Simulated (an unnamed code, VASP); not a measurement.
**ZnSn2N2 in VASP and in the unnamed code**

```xyz
10
Lattice="-2.9823 1.7220 -0.0398 2.9823 5.1661 0.0398 -0.8616 1.7220 -9.3528" Properties=species:S:1:pos:R:3 pbc="T T T"
Zn   -3.8438    3.4440   -9.3926
Zn    0.0000    3.4440    0.0000
Sn   -0.9527    1.7220   -2.9247
Sn   -0.9527    5.1661   -2.9247
Sn    0.0912    3.4440   -6.4281
Sn    0.0912    6.8881   -6.4281
N     0.0271    3.4440   -1.8386
N     0.0271    6.8881   -1.8386
N    -0.8886    1.7220   -7.5142
N    -0.8886    5.1661   -7.5142
```

Alike in both runs: task single point; functional PBE; k mesh 4 × 2 × 2; occupations gaussian, width 0.1 eV; no spin polarisation.

```csv
,VASP,unnamed code
version,VASP 6.6.1,unnamed code
potentials or method,"VASP PAW PBE potentials, release 64 (Zn, Sn_d, N)","scalar-relativistic, plane waves, PAW"
plane-wave cutoff (eV),600,420
valence electrons in the cell,100,100
```

|  | VASP | unnamed code | unnamed code less VASP |
| --- | --- | --- | --- |
| gap on the k mesh at the Fermi level (eV) | 0.60 | 0.61 | +0.014 |
| least direct gap on the mesh (eV) | 1.16 | 1.17 | +0.013 |
| pressure (GPa) | 0.2 | 0.0 | -0.24 |
| traceless stress, the component that is largest in VASP (GPa) | 0.75 | 0.23 | -0.518 |
| rms of the force components (eV/Å) | 0.030 | 0.013 | -0.0174 |

Atom by atom the forces differ by 0.034 eV/Å (rms over components).

The k mesh is coarse, so the values compare programs but aren't converged.

How long it took:

|  | VASP | unnamed code |
| --- | --- | --- |
| wall time | not given | 4.4 s |
| run on | 1 core | 1 thread |
| processor | Intel Xeon 8259CL | Intel Xeon 6975P-C (Granite Rapids) |
| launch command | `mpirun -np 1 vasp_std > vasp.out` | `dft run input.yaml --threads 1 --pin off --max-ram 2560MiB --backend cpu --events-out ev --progress --plain --runs-dir out` |

Each time is that of a single run on a host shared with other jobs, which can slow it. A time includes anything else that the run computed. The unnamed code was a development build. These times show the scale of the cost.
